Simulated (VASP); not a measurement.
# Li (R-3m) in VASP: notebook

Li is run at these levels: RPBE; tasks: single point, relaxation of cell and atoms.

Program: VASP 6.6.1. These are calculated values, not measurements. Logs are shortened: lines on timing, memory, paths and dates and some standing lists are left out, and cuts for length are marked.

**1. The cell of the first run**

The structure is trigonal, space group R-3m (No. 166). The conventional cell has a = 3.224 Å, b = 3.224 Å, c = 23.579 Å, α = 90.00°, β = 90.00°, γ = 120.00°. Li (site symmetry -3m) has 12 Li at 3.21 to 3.22 Å within 4.2 Å. Within 4.2 Å of Li (site symmetry 3m) lie 12 Li at 3.21 to 3.22 Å.

**2. Single point, RPBE (23.58 Å³/atom)**

Contents of INCAR:

```
SYSTEM = Li
PREC = Accurate ; ENCUT = 520
EDIFF = 1E-6 ; ISMEAR = -1
SIGMA = 0.1 ; LREAL = .False.
LASPH = .True. ; NELM = 60
ALGO = Normal ; ISIF = 2
LWAVE = .False. ; LCHARG = .False.
GGA = RP ; NBANDS = 12
```

Contents of KPOINTS:

```
Automatic mesh
0
Gamma
  13 13 13
  0 0 0
```

Contents of POSCAR:

```
Li
1.0
    1.6120571510      0.9307216301      7.8595386714
   -1.6120571510      0.9307216301      7.8595386714
    0.0000000000     -1.8614432602      7.8595386714
Li
3
Direct
    0.0000000000      0.0000000000      1.0000000000
    0.2222671044      0.2222671044      0.2222671044
    0.7777328956      0.7777328956      0.7777328956
```

Potentials or basis: VASP PAW PBE potentials, release 64 (Li_sv).

On the command line:

```bash
cat potpaw_PBE.64/Li_sv/POTCAR > POTCAR
mpirun -np 1 vasp_std > vasp.out
```

OUTCAR:

```text
SYSTEM = Li
   PREC = Accurate
   ENCUT = 520
   EDIFF = 1E-6
   ISMEAR = -1
   LREAL = .False.
   LASPH = .True.
   NELM = 60
   ISIF = 2
   GGA = RP

 ion  position               nearest neighbor table
   1  0.000  0.000  0.000-
   2  0.222  0.222  0.222-
   3  0.778  0.778  0.778-

  LATTYP: Found a trigonal (rhomboedric) cell.
 ALAT       =     8.0769622469
 COS(alpha) =     0.9203300107

  Lattice vectors:

 A1 = (   1.6120571510,   0.9307216301,   7.8595386714)
 A2 = (  -1.6120571510,   0.9307216301,   7.8595386714)
 A3 = (   0.0000000000,  -1.8614432602,   7.8595386714)

Analysis of symmetry for initial positions (statically):
=====================================================================
 Subroutine PRICEL returns:
 Original cell was already a primitive cell.

 Routine SETGRP: Setting up the symmetry group for a
 trigonal (rhombohedral) supercell.

 Subroutine GETGRP returns: Found 12 space group operations
 (whereof 12 operations were pure point group operations)
 out of a pool of 12 trial point group operations.

The static configuration has the point symmetry D_3d.

Analysis of symmetry for dynamics (positions and initial velocities):
=====================================================================
 Subroutine PRICEL returns:
 Original cell was already a primitive cell.

 Routine SETGRP: Setting up the symmetry group for a
 trigonal (rhombohedral) supercell.

 Subroutine GETGRP returns: Found 12 space group operations
 (whereof 12 operations were pure point group operations)
 out of a pool of 12 trial point group operations.

The dynamic configuration has the point symmetry D_3d.

 Subroutine INISYM returns: Found 12 space group operations
 (whereof 12 operations are pure point group operations),
 and found     1 'primitive' translations

----------------------------------------------------------------------------------------

                                     Primitive cell

  volume of cell :      70.7536

  direct lattice vectors                    reciprocal lattice vectors
     1.612057151  0.930721630  7.859538671     0.310162701  0.179072519  0.042411310
    -1.612057151  0.930721630  7.859538671    -0.310162701  0.179072519  0.042411310
     0.000000000 -1.861443260  7.859538671     0.000000000 -0.358145038  0.042411310

  length of vectors
     8.076962247  8.076962247  8.076962247     0.360647456  0.360647456  0.360647456

  position of ions in fractional coordinates (direct lattice)
     0.000000000  0.000000000  0.000000000
     0.222267104  0.222267104  0.222267104
     0.777732896  0.777732896  0.777732896

  ion indices of the primitive-cell ions
   primitive index   ion index
                 1           1
                 2           2
                 3           3

----------------------------------------------------------------------------------------

 KPOINTS: Automatic mesh

Automatic generation of k-mesh.
 Grid dimensions read from file:
 generate k-points for:   13   13   13

 Generating k-lattice:

  Cartesian coordinates                     Fractional coordinates (reciprocal lattice)
     0.023858669  0.013774809  0.003262408     0.076923077  0.000000000  0.000000000
    -0.023858669  0.013774809  0.003262408     0.000000000  0.076923077  0.000000000
     0.000000000 -0.027549618  0.003262408     0.000000000  0.000000000  0.076923077

  Length of vectors
     0.027742112  0.027742112  0.027742112

  Shift w.r.t. Gamma in fractional coordinates (k-lattice)
     0.000000000  0.000000000  0.000000000

 Subroutine IBZKPT returns following result:
 ===========================================

 Found    231 irreducible k-points:

 Following reciprocal coordinates:
            Coordinates               Weight
  0.000000  0.000000  0.000000      1.000000
  0.076923 -0.000000 -0.000000      6.000000
  0.153846 -0.000000  0.000000      6.000000
  0.230769 -0.000000 -0.000000      6.000000
  0.307692 -0.000000  0.000000      6.000000
  0.384615  0.000000  0.000000      6.000000
[... 16 lines left out ...]
  0.384615  0.153846  0.000000     12.000000
  0.461538  0.153846  0.000000     12.000000
 [... further k-points ...]
   k-points           NKPTS =    231   k-points in BZ     NKDIM =    231   number of bands    NBANDS=     12
   number of dos      NEDOS =    301   number of ions     NIONS =      3
   total plane-waves  NPLWV = 216000
   dimension x,y,z NGX =    60 NGY =   60 NGZ =   60
   dimension x,y,z NGXF=   120 NGYF=  120 NGZF=  120
   ions per type =               3
   NGX,Y,Z   is equivalent  to a cutoff of  12.35, 12.35, 12.35 a.u.
   NGXF,Y,Z  is equivalent  to a cutoff of  24.70, 24.70, 24.70 a.u.
 SYSTEM =  Li
   PREC   = accura    normal or accurate (medium, high low for compatibility)
   ISTART =      0    job   : 0-new  1-cont  2-samecut
   ICHARG =      2    charge: 1-file 2-atom 10-const
   ISPIN  =      1    spin polarized calculation?
   LNONCOLLINEAR =      F non collinear calculations
   LSORBIT =      F    spin-orbit coupling
   LASPH  =      T    aspherical Exc in radial PAW
   ENCUT  =  520.0 eV  38.22 Ry    6.18 a.u.  15.02 15.02 15.02*2*pi/ulx,y,z
   NELM   =     60;   NELMIN=  2; NELMDL= -5     # of ELM steps
   EDIFF  = 0.1E-05   stopping-criterion for ELM
   LREAL  =      F    real-space projection
   EDIFFG = 0.1E-04   stopping-criterion for IOM
   NSW    =      0    number of steps for IOM
   IBRION =     -1    ionic relax: 0-MD 1-quasi-New 2-CG
   NFREE  =      0    steps in history (QN), initial steepest desc. (CG)
   ISIF   =      2    stress and relaxation
   ISYM   =      2    0-nonsym 1-usesym 2-fastsym
   POTIM  = 0.5000    time-step for ionic-motion
   TEBEG  =    0.0;   TEEND  =   0.0 temperature during run
   PSTRESS=    0.0 pullay stress
   NELECT =       9.0000    total number of electrons
   NUPDOWN=      -1.0000    fix difference up-down
   EMIN   =  10.00;   EMAX   =-10.00  energy-range for DOS
   EFERMI =   0.00;   METHOD = LEGACY
   ISMEAR =    -1;   SIGMA  =   0.10  broadening in eV -4-tet -1-fermi 0-gaus
   EFERMI_NEDOS =   21; number of points for ismear=-14 and -15
   IALGO  =     38    algorithm
   IMIX   =      4    mixing-type and parameters
     AMIX     =   0.40;   BMIX     =  1.00
     AMIX_MAG =   1.60;   BMIX_MAG =  1.00
  volume/ion in A,a.u.               =      23.58       159.16
  Fermi-wavevector in a.u.,A,eV,Ry     =   0.823328  1.555864  9.222965  0.677869
  Thomas-Fermi vector in A             =   1.934819
   LORBIT       =      0    0 simple, 1 ext, 2 COOP (PROOUT), +10 PAW based schemes
   GGA     = RP    functional components
   LHFCALC =     F    Hartree Fock is set to
   AEXX    =    0.0000 exact exchange contribution
   IVDW    =     0    specifies the selected vdW correction
   LEPSILON=     F    determine dielectric tensor
   LRPA    =     F    only Hartree local field effects (RPA)
 non-spin polarized calculation
  energy-cutoff  :      520.00
  volume of cell :       70.75
 maximum number of plane-waves:      1930
   NGX = 31   NGY = 31   NGZ = 31

 number of electron       8.9999986 magnetization

 Free energy of the ion-electron system (eV)
  ---------------------------------------------------
  ext. energy  EPLUGINS =         0.00000000
  ---------------------------------------------------
  free energy    TOTEN  =        -5.43011527 eV

  energy without entropy =       -5.37734125  energy(sigma->0) =       -5.40372826

 E-fermi :   0.2842     XC(G=0):  -6.6575

 val. band max:        0.2786841580   @ k =   0.4615   0.0769   0.0769
 cond. band min:       0.2934139864   @ k =  -0.4615   0.4615   0.0769
 fundamental gap:      0.0147298284
 Fermi energy:         0.2842179246

 k-point     1 :       0.0000    0.0000    0.0000
  band No.  band energies     occupation
      1     -46.7040      2.00000
      2     -46.6972      2.00000
      3     -46.6963      2.00000
      4      -3.0820      2.00000
      5      -1.2148      2.00000
      6      -1.2138      2.00000
      7       5.4284      0.00000
      8       5.4348      0.00000
      9      11.9017      0.00000
     10      11.9017      0.00000
     11      12.0237      0.00000
     12      12.0237      0.00000

 k-point     2 :       0.0769   -0.0000   -0.0000
  band No.  band energies     occupation
      1     -46.7036      2.00000
      2     -46.6970      2.00000
      3     -46.6960      2.00000
      4      -2.9921      2.00000
      5      -1.2134      2.00000
      6      -1.0273      2.00000
      7       5.2871      0.00000
      8       5.6933      0.00000
      9      10.8435      0.00000
     10      11.2449      0.00000
     11      11.5184      0.00000
     12      11.6662      0.00000

 k-point     3 :       0.1538   -0.0000    0.0000
  band No.  band energies     occupation
      1     -46.7022      2.00000
      2     -46.6963      2.00000
      3     -46.6952      2.00000
      4      -2.7223      2.00000
      5      -1.0282      2.00000
      6      -0.6516      1.99983
      7       5.2344      0.00000
      8       6.0627      0.00000
      9       9.0738      0.00000
     10       9.9715      0.00000
     11      10.3646      0.00000
     12      10.8130      0.00000
[... 286 lines left out ...]
 k-point    23 :       0.3846    0.1538    0.0000
  band No.  band energies     occupation
      1     -46.6971      2.00000
      2     -46.6942      2.00000
      3     -46.6924      2.00000
      4      -1.3347      2.00000
      5      -0.1206      1.96570
      6       1.2222      0.00017
      7       4.5329      0.00000
      8       5.8104      0.00000
      9       6.2590      0.00000
     10       6.7862      0.00000
     11       7.3844      0.00000
     12       8.4855      0.00000

 k-point    24 :       0.4615    0.1538    0.0000
  band No.  band energies     occupation
      1     -46.6954      2.00000
      2     -46.6933      2.00000
      3     -46.6919      2.00000
      4      -0.5326      1.99943
      5       0.5548      0.12532
      6       1.9270      0.00000
      7       3.5900      0.00000
      8       4.9002      0.00000
      9       5.6093      0.00000
     10       5.9481      0.00000
     11       6.9412      0.00000
     12       8.0262      0.00000

 [... further k-points ...]

------------------------ aborting loop because EDIFF is reached ----------------------------------------

  FORCE on cell =-STRESS in cart. coord.  units (eV):
  Direction    XX          YY          ZZ          XY          YZ          ZX
  --------------------------------------------------------------------------------------
  -------------------------------------------------------------------------------------
  Total       -0.5959736     -0.5959736     -0.5291206      0.0000000      0.0000000      0.0000000
  in kB      -13.4955021    -13.4955021    -11.9816515      0.0000000      0.0000000      0.0000000
  external PRESSURE =     -12.9908853 kB  Pullay stress =       0.0000000 kB

 VOLUME and BASIS-vectors are now :
 -----------------------------------------------------------------------------
  energy-cutoff  :      520.00
  volume of cell :       70.75
      direct lattice vectors                 reciprocal lattice vectors
     1.612057151  0.930721630  7.859538671     0.310162701  0.179072519  0.042411310
    -1.612057151  0.930721630  7.859538671    -0.310162701  0.179072519  0.042411310
     0.000000000 -1.861443260  7.859538671     0.000000000 -0.358145038  0.042411310

 POSITION                                       TOTAL-FORCE (eV/Angst)
 -----------------------------------------------------------------------------------
      0.00000      0.00000      0.00000         0.000000      0.000000      0.000000
      0.00000      0.00000      5.24075         0.000000     -0.000000     -0.001059
      0.00000      0.00000     18.33787         0.000000      0.000000      0.001059
 -----------------------------------------------------------------------------------
    total drift:                               -0.000000     -0.000000      0.000000

  FREE ENERGIE OF THE ION-ELECTRON SYSTEM (eV)
  ---------------------------------------------------
  free  energy   TOTEN  =        -5.4301152707 eV

  energy  without entropy=       -5.3773412452  energy(sigma->0) =       -5.40372826
```

Run time: 10 min. Hardware: 1 thread of Intel Xeon Platinum 8259CL at 2.50GHz (Skylake/Cascade Lake), shared host; peak memory 0.51 GiB.

Results:

```
Free energy            : -5.4301 eV
Band gap on the k mesh : zero (an odd number of electrons rules out a gap without spin polarisation)
```

Caveat: the cutoff is under 1.25 times the usual one of these potentials, so pressure, stress and relaxed cells hold a basis-set (Pulay) error; the PAW data sets were made with another functional, which shifts forces and pressure a little.

**3. Single point, RPBE**

This run uses another cell than the first one, of 21.06 Å³/atom.

INCAR is that of step 2.

Contents of KPOINTS:

```
Automatic mesh
0
Gamma
  15 15 15
  0 0 0
```

Contents of POSCAR:

```
Li
1.0
    1.5522956015      0.8962182834      7.5681729408
   -1.5522956015      0.8962182834      7.5681729408
    0.0000000000     -1.7924365668      7.5681729408
Li
3
Direct
    0.0000000000      0.0000000000      1.0000000000
    0.2222671044      0.2222671044      0.2222671044
    0.7777328956      0.7777328956      0.7777328956
```

Potentials or basis: VASP PAW PBE potentials, release 64 (Li_sv).

On the command line:

```bash
cat potpaw_PBE.64/Li_sv/POTCAR > POTCAR
mpirun -np 1 vasp_std > vasp.out
```

Wall time 14 min (1 thread of Intel Xeon Platinum 8259CL at 2.50GHz (Skylake/Cascade Lake), shared host); peak memory 0.57 GiB.

The run converged. Its results:

- Free energy: -5.4618 eV
- Band gap on the k mesh: zero (an odd number of electrons rules out a gap without spin polarisation)

Levels at points of the mesh, in eV from the Fermi level:
| k point | band 3 | band 4 | band 5 | band 6 | band 7 | band 8 |
| --- | --- | --- | --- | --- | --- | --- |
| (0.00, 0.00, 0.00) | -46.77 | -3.52 | -1.56 | -1.56 | 5.61 | 5.62 |

Caveat: the cutoff is under 1.25 times the usual one of these potentials, so pressure, stress and relaxed cells hold a basis-set (Pulay) error; the PAW data sets were made with another functional, which shifts forces and pressure a little.

(Part 1 of 2 ends here.)

The gap in the log of VASP goes by the Fermi energy; the results here count the filled bands.